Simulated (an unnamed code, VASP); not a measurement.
# Two plane-wave programs on CdSnO2

```
Cd Sn O
1.0
     4.60409    0.00000    0.00000
     0.00000    4.60409    0.00000
     0.00000    0.00000    2.71228
Cd Sn O
1 1 2
Direct
  0.50000 0.50000 0.50000
  0.00000 0.00000 0.00000
  0.50000 0.00000 0.00000
  0.00000 0.50000 0.00000
```

Alike in both runs: task single point; functional PBE; k mesh 4 × 4 × 6; occupations gaussian, width 0.1 eV; no spin polarisation.

|  | VASP | unnamed code |
| --- | --- | --- |
| version | VASP 6.6.1 | unnamed code |
| potentials or method | VASP PAW PBE potentials, release 64 (Cd, Sn_d, O) | scalar-relativistic, plane waves, PAW |
| plane-wave cutoff (eV) | 520 | 420 |
| valence electrons in the cell | 38 | 46 |

The unnamed code gave:

```
gap on the k mesh at the Fermi level (eV)                     : none
pressure (GPa)                                                : -1.0
traceless stress, the component that is largest in VASP (GPa) : 26.42
```

Question: What did VASP give for the same quantities?

Answer: gap on the k mesh at the Fermi level (eV): none; pressure (GPa): -0.6; traceless stress, the component that is largest in VASP (GPa): 26.35.

A gap of «none» marks a metal or a gap that the smearing closes. VASP's potentials hold 38 valence electrons a cell and the unnamed code's 46, so a difference there can come from the potentials and not from the codes.

The k mesh is coarse, so the values compare programs but aren't converged.

Cost of the runs:

- unnamed code: 2.5 s of wall time on 1 thread of an Intel Xeon Platinum 8259CL (Skylake/Cascade Lake), started by `dft run input.yaml --threads 1 --pin off --max-ram 2048MiB --backend cpu --events-out ev --progress --plain --runs-dir out`.

Each run was timed once on a host shared with other jobs, which can slow it. A time includes anything else that the run computed. The unnamed code was a development build.
